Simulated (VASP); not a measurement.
# GaSb in VASP: single point with PBE

Aim: the single point of GaSb with PBE.

All numbers are computed with VASP 6.6.1; they aren't measurements. Logs are shortened: lines on timing, memory, paths and dates and some standing lists are left out, and cuts for length are marked.

**1. The cell of the first run**

The cell holds a slab with vacuum, 12 atoms: a = 4.394 Å, b = 6.214 Å, c = 24.985 Å, α = 90.00°, β = 90.00°, γ = 90.00°.

**2. Single point, PBE**

The input, INCAR:

```
PREC     = Accurate       # precision mode
ENCUT    = 400            # plane-wave cutoff, eV
EDIFF    = 1E-6           # SCF threshold, eV
ISMEAR   = 0              # smearing method
SIGMA    = 0.03           # smearing width, eV
LREAL    = F              # projectors in reciprocal space
LASPH    = T              # aspherical terms in the spheres
NELM     = 120            # most SCF steps
ALGO     = Normal         # electronic algorithm
ISIF     = 2              # what is computed and relaxed
LWAVE    = F              # write WAVECAR
LCHARG   = F              # write CHGCAR
LDIPOL   = T            
IDIPOL   = 3            
DIPOL    = 0.5 0.5 0.500
GGA      = PE             # functional
NBANDS   = 66             # bands
GGA_COMPAT= F            
NELMDL   = -8
```

The input, KPOINTS:

```
Automatic mesh
0
Gamma
  6 4 1
```

The input, POSCAR:

```
GaSb
1.0
    4.3941958040      0.0000000000      0.0000000000
    0.0000000000      6.2143313030      0.0000000000
    0.0000000000      0.0000000000     24.9854552399
Ga Sb
6 6
Direct
    0.0000000000      0.0567713251      0.3010583418
    0.5000000000      0.4784398864      0.3637770109
    0.0000000000     -0.0152990635      0.4580170311
    0.5000000000      0.4846995787      0.5419829373
    0.0000000000     -0.0215597129      0.6362226765
    0.5000000000      0.5567684148      0.6989427137
    0.5000000000      0.2646107876      0.2692643471
    0.0000000000      0.7299693661      0.3699599095
    0.5000000000      0.2355102771      0.4539921931
    0.0000000000      0.7355102654      0.5460072981
    0.5000000000      0.2299690120      0.6300400201
    0.0000000000      0.7646098632      0.7307355206
```

Potentials or basis: VASP PAW PBE potentials, release 64 (Ga_d, Sb).

Launch:

```bash
$ cat potpaw_PBE.64/Ga_d/POTCAR potpaw_PBE.64/Sb/POTCAR > POTCAR
$ mpirun -np 1 vasp_std > vasp.out
```

OUTCAR:

```text
PREC = Accurate
   ENCUT = 400
   EDIFF = 1E-6
   ISMEAR = 0
   LREAL = F
   LASPH = T
   NELM = 120
   ISIF = 2
   GGA = PE
   NELMDL = -8

 ion  position               nearest neighbor table
   1  0.000  0.057  0.301-   8 2.66   7 2.67   7 2.67
   2  0.500  0.478  0.364-   8 2.70   8 2.70   7 2.71   9 2.71
   3  0.000  0.985  0.458-  10 2.69   9 2.70   9 2.70   8 2.71
   4  0.500  0.485  0.542-   9 2.69  10 2.70  10 2.70  11 2.71
   5  0.000  0.978  0.636-  11 2.70  11 2.70  12 2.71  10 2.71
   6  0.500  0.557  0.699-  11 2.66  12 2.67  12 2.67
   7  0.500  0.265  0.269-   1 2.67   1 2.67   2 2.71
   8  0.000  0.730  0.370-   1 2.66   2 2.70   2 2.70   3 2.71
   9  0.500  0.236  0.454-   4 2.69   3 2.70   3 2.70   2 2.71
  10  0.000  0.736  0.546-   3 2.69   4 2.70   4 2.70   5 2.71
  11  0.500  0.230  0.630-   6 2.66   5 2.70   5 2.70   4 2.71
  12  0.000  0.765  0.731-   6 2.67   6 2.67   5 2.71

  LATTYP: Found a simple orthorhombic cell.
 ALAT       =     4.3941958040
 B/A-ratio  =     1.4142135627
 C/A-ratio  =     5.6860131761

  Lattice vectors:

 A1 = (   4.3941958040,   0.0000000000,   0.0000000000)
 A2 = (   0.0000000000,   6.2143313030,   0.0000000000)
 A3 = (   0.0000000000,   0.0000000000,  24.9854552399)

Analysis of symmetry for initial positions (statically):
=====================================================================
 Subroutine PRICEL returns:
 Original cell was already a primitive cell.

 Routine SETGRP: Setting up the symmetry group for a
 simple orthorhombic supercell.

 Subroutine GETGRP returns: Found  4 space group operations
 (whereof  2 operations were pure point group operations)
 out of a pool of  8 trial point group operations.

The static configuration has the point symmetry C_1h.
 The point group associated with its full space group is C_2v.

Analysis of symmetry for dynamics (positions and initial velocities):
=====================================================================
 Subroutine PRICEL returns:
 Original cell was already a primitive cell.

 Routine SETGRP: Setting up the symmetry group for a
 simple orthorhombic supercell.

 Subroutine GETGRP returns: Found  4 space group operations
 (whereof  2 operations were pure point group operations)
 out of a pool of  8 trial point group operations.

The dynamic configuration has the point symmetry C_1h.
 The point group associated with its full space group is C_2v.

 Subroutine INISYM returns: Found  4 space group operations
 (whereof  2 operations are pure point group operations),
 and found     1 'primitive' translations

----------------------------------------------------------------------------------------

                                     Primitive cell

  volume of cell :     682.2775

  direct lattice vectors                    reciprocal lattice vectors
     4.394195804  0.000000000  0.000000000     0.227572927  0.000000000  0.000000000
     0.000000000  6.214331303  0.000000000     0.000000000  0.160918360  0.000000000
     0.000000000  0.000000000 24.985455240     0.000000000  0.000000000  0.040023285

  length of vectors
     4.394195804  6.214331303 24.985455240     0.227572927  0.160918360  0.040023285

  position of ions in fractional coordinates (direct lattice)
     0.000000000  0.056771325  0.301058342
     0.500000000  0.478439886  0.363777011
     0.000000000  0.984700936  0.458017031
     0.500000000  0.484699579  0.541982937
     0.000000000  0.978440287  0.636222676
     0.500000000  0.556768415  0.698942714
     0.500000000  0.264610788  0.269264347
     0.000000000  0.729969366  0.369959909
     0.500000000  0.235510277  0.453992193
     0.000000000  0.735510265  0.546007298
     0.500000000  0.229969012  0.630040020
     0.000000000  0.764609863  0.730735521

  ion indices of the primitive-cell ions
   primitive index   ion index
                 1           1
                 2           2
                 3           3
                 4           4
                 5           5
                 6           6
                 7           7
                 8           8
                 9           9
                10          10
                11          11
                12          12

----------------------------------------------------------------------------------------

 KPOINTS: Automatic mesh

Automatic generation of k-mesh.
 Grid dimensions read from file:
 generate k-points for:    6    4    1

 Generating k-lattice:

  Cartesian coordinates                     Fractional coordinates (reciprocal lattice)
     0.037928821  0.000000000  0.000000000     0.166666667  0.000000000  0.000000000
     0.000000000  0.040229590  0.000000000     0.000000000  0.250000000  0.000000000
     0.000000000  0.000000000  0.040023285     0.000000000  0.000000000  1.000000000

  Length of vectors
     0.037928821  0.040229590  0.040023285

  Shift w.r.t. Gamma in fractional coordinates (k-lattice)
     0.000000000  0.000000000  0.000000000

 Subroutine IBZKPT returns following result:
 ===========================================

 Found     12 irreducible k-points:

 Following reciprocal coordinates:
            Coordinates               Weight
  0.000000  0.000000  0.000000      1.000000
  0.166667  0.000000  0.000000      2.000000
  0.333333  0.000000  0.000000      2.000000
  0.500000  0.000000  0.000000      1.000000
  0.000000  0.250000  0.000000      2.000000
  0.166667  0.250000  0.000000      4.000000
  0.333333  0.250000  0.000000      4.000000
  0.500000  0.250000  0.000000      2.000000
  0.000000  0.500000  0.000000      1.000000
  0.166667  0.500000  0.000000      2.000000
  0.333333  0.500000  0.000000      2.000000
  0.500000  0.500000  0.000000      1.000000
   k-points           NKPTS =     12   k-points in BZ     NKDIM =     12   number of bands    NBANDS=     66
   number of dos      NEDOS =    301   number of ions     NIONS =     12
   total plane-waves  NPLWV = 211680
   dimension x,y,z NGX =    30 NGY =   42 NGZ =  168
   dimension x,y,z NGXF=    60 NGYF=   84 NGZF=  336
   ions per type =               6   6
   NGX,Y,Z   is equivalent  to a cutoff of  11.35, 11.24, 11.18 a.u.
   NGXF,Y,Z  is equivalent  to a cutoff of  22.70, 22.47, 22.36 a.u.
 SYSTEM =  unknown system
   PREC   = accura    normal or accurate (medium, high low for compatibility)
   ISTART =      0    job   : 0-new  1-cont  2-samecut
   ICHARG =      2    charge: 1-file 2-atom 10-const
   ISPIN  =      1    spin polarized calculation?
   LNONCOLLINEAR =      F non collinear calculations
   LSORBIT =      F    spin-orbit coupling
   LASPH  =      T    aspherical Exc in radial PAW
   ENCUT  =  400.0 eV  29.40 Ry    5.42 a.u.   7.17 10.13 40.74*2*pi/ulx,y,z
   NELM   =    120;   NELMIN=  2; NELMDL= -8     # of ELM steps
   EDIFF  = 0.1E-05   stopping-criterion for ELM
   LREAL  =      F    real-space projection
   EDIFFG = 0.1E-04   stopping-criterion for IOM
   NSW    =      0    number of steps for IOM
   IBRION =     -1    ionic relax: 0-MD 1-quasi-New 2-CG
   NFREE  =      0    steps in history (QN), initial steepest desc. (CG)
   ISIF   =      2    stress and relaxation
   ISYM   =      2    0-nonsym 1-usesym 2-fastsym
   POTIM  = 0.5000    time-step for ionic-motion
   TEBEG  =    0.0;   TEEND  =   0.0 temperature during run
   PSTRESS=    0.0 pullay stress
   NELECT =     108.0000    total number of electrons
   NUPDOWN=      -1.0000    fix difference up-down
   EMIN   =  10.00;   EMAX   =-10.00  energy-range for DOS
   EFERMI =   0.00;   METHOD = LEGACY
   ISMEAR =     0;   SIGMA  =   0.03  broadening in eV -4-tet -1-fermi 0-gaus
   EFERMI_NEDOS =   21; number of points for ismear=-14 and -15
   IALGO  =     38    algorithm
   IMIX   =      4    mixing-type and parameters
     AMIX     =   0.40;   BMIX     =  1.00
     AMIX_MAG =   1.60;   BMIX_MAG =  1.00
  volume/ion in A,a.u.               =      56.86       383.69
  Fermi-wavevector in a.u.,A,eV,Ry     =   0.885583  1.673508 10.670457  0.784256
  Thomas-Fermi vector in A             =   2.006635
   LORBIT       =      0    0 simple, 1 ext, 2 COOP (PROOUT), +10 PAW based schemes
   GGA     = PE    functional components
   LHFCALC =     F    Hartree Fock is set to
   AEXX    =    0.0000 exact exchange contribution
   IVDW    =     0    specifies the selected vdW correction
   LEPSILON=     F    determine dielectric tensor
   LRPA    =     F    only Hartree local field effects (RPA)
 non-spin polarized calculation
 Gauss-broadening in eV      SIGMA  =   0.03
  energy-cutoff  :      400.00
  volume of cell :      682.28
 maximum number of plane-waves:     12454
 NGX is ok and might be reduce to    30
   NGX = 15   NGY = 21   NGZ = 81

 dipolmoment           0.000000      0.000000     -0.000000 electrons x Angstroem

 number of electron     107.9999991 magnetization

 dipolmoment           0.000000      0.000000      0.000838 electrons x Angstroem

 Free energy of the ion-electron system (eV)
  ---------------------------------------------------
  ext. energy  EPLUGINS =         0.00000000
  ---------------------------------------------------
  free energy    TOTEN  =       -42.65338035 eV

  energy without entropy =      -42.65338035  energy(sigma->0) =      -42.65338035

 E-fermi :   0.3656     XC(G=0):  -5.2547

 val. band max:        0.1882343990   @ k =   0.0000   0.0000   0.0000
 cond. band min:       0.6363296622   @ k =   0.0000   0.5000   0.0000
 fundamental gap:      0.4480952632
 Fermi energy:         0.3655568991

 k-point     1 :       0.0000    0.0000    0.0000
  band No.  band energies     occupation
      1     -14.9391      2.00000
      2     -14.9347      2.00000
      3     -14.8828      2.00000
      4     -14.8784      2.00000
      5     -14.8519      2.00000
      6     -14.8475      2.00000
[... 817 lines left out ...]
     65       4.1183      0.00000
     66       4.1210      0.00000

------------------------ aborting loop because EDIFF is reached ----------------------------------------

 vacuum level on the upper side and lower side of the slab       (xc-potential included)        -0.124        -0.129

  FORCE on cell =-STRESS in cart. coord.  units (eV):
  Direction    XX          YY          ZZ          XY          YZ          ZX
  --------------------------------------------------------------------------------------
  -------------------------------------------------------------------------------------
  Total       -1.8964878     -1.0259246     -0.1527669      0.0000000      0.0000000      0.0000000
  in kB       -4.4534804     -2.4091561     -0.3587391      0.0000000      0.0000000      0.0000000
  external PRESSURE =      -2.4071252 kB  Pullay stress =       0.0000000 kB

 VOLUME and BASIS-vectors are now :
 -----------------------------------------------------------------------------
  energy-cutoff  :      400.00
  volume of cell :      682.28
      direct lattice vectors                 reciprocal lattice vectors
     4.394195804  0.000000000  0.000000000     0.227572927  0.000000000  0.000000000
     0.000000000  6.214331303  0.000000000     0.000000000  0.160918360  0.000000000
     0.000000000  0.000000000 24.985455240     0.000000000  0.000000000  0.040023285

 POSITION                                       TOTAL-FORCE (eV/Angst)
 -----------------------------------------------------------------------------------
      0.00000      0.35280      7.52208         0.000000     -0.009992      0.008257
      2.19710      2.97318      9.08913         0.000000      0.003207      0.009588
      0.00000      6.11926     11.44376         0.000000     -0.001040      0.000137
      2.19710      3.01208     13.54169         0.000000     -0.001040     -0.000137
      0.00000      6.08035     15.89631         0.000000      0.003207     -0.009588
      2.19710      3.45994     17.46340         0.000000     -0.009992     -0.008257
      2.19710      1.64438      6.72769         0.000000      0.013977     -0.027488
      0.00000      4.53627      9.24362         0.000000     -0.008364     -0.001148
      2.19710      1.46354     11.34320         0.000000      0.002213      0.000275
      0.00000      4.57070     13.64224         0.000000      0.002213     -0.000275
      2.19710      1.42910     15.74184         0.000000     -0.008364      0.001148
      0.00000      4.75154     18.25776         0.000000      0.013977      0.027488
 -----------------------------------------------------------------------------------
    total drift:                                0.000000     -0.015911      0.078154

  FREE ENERGIE OF THE ION-ELECTRON SYSTEM (eV)
  ---------------------------------------------------
  free  energy   TOTEN  =       -42.6533803470 eV

  energy  without entropy=      -42.6533803470  energy(sigma->0) =      -42.65338035

 vacuum level on the upper side and lower side of the slab         4.561         4.556
```

Wall time 25 min (1 thread of Intel Xeon 8259CL, shared host); peak memory 0.64 GiB.

What came out:

```yaml
Free_energy: -42.6534 eV
Largest_force: 0.031 eV/Å
Band_gap_on_the_k_mesh: 0.45 eV (least direct gap 0.53 eV)
```

Forces on the atoms (eV/Å):
```
Ga   0.000 -0.010  0.008
Ga   0.000  0.003  0.010
Ga   0.000 -0.001  0.000
Ga   0.000 -0.001  0.000
Ga   0.000  0.003 -0.010
Ga   0.000 -0.010 -0.008
Sb   0.000  0.014 -0.027
Sb   0.000 -0.008 -0.001
Sb   0.000  0.002  0.000
Sb   0.000  0.002  0.000
Sb   0.000 -0.008  0.001
Sb   0.000  0.014  0.027
```

Levels at points of the mesh, in eV from the valence-band top:
```csv
k point,band 51,band 52,band 53,band 54,band 55,band 56,band 57,band 58
"(0.00, 0.00, 0.00)",-0.51,-0.48,-0.25,0.00,0.53,1.04,1.21,1.32
"(0.50, 0.00, 0.00)",-1.62,-1.62,-1.03,-1.03,0.69,0.70,1.17,1.17
"(0.00, 0.50, 0.00)",-0.98,-0.97,-0.88,-0.88,0.45,0.45,1.16,1.16
"(0.50, 0.50, 0.00)",-1.27,-1.27,-0.89,-0.88,0.73,0.74,2.04,2.04
```

Caveat: spin-orbit coupling is left out, which moves the levels of the heavy elements.
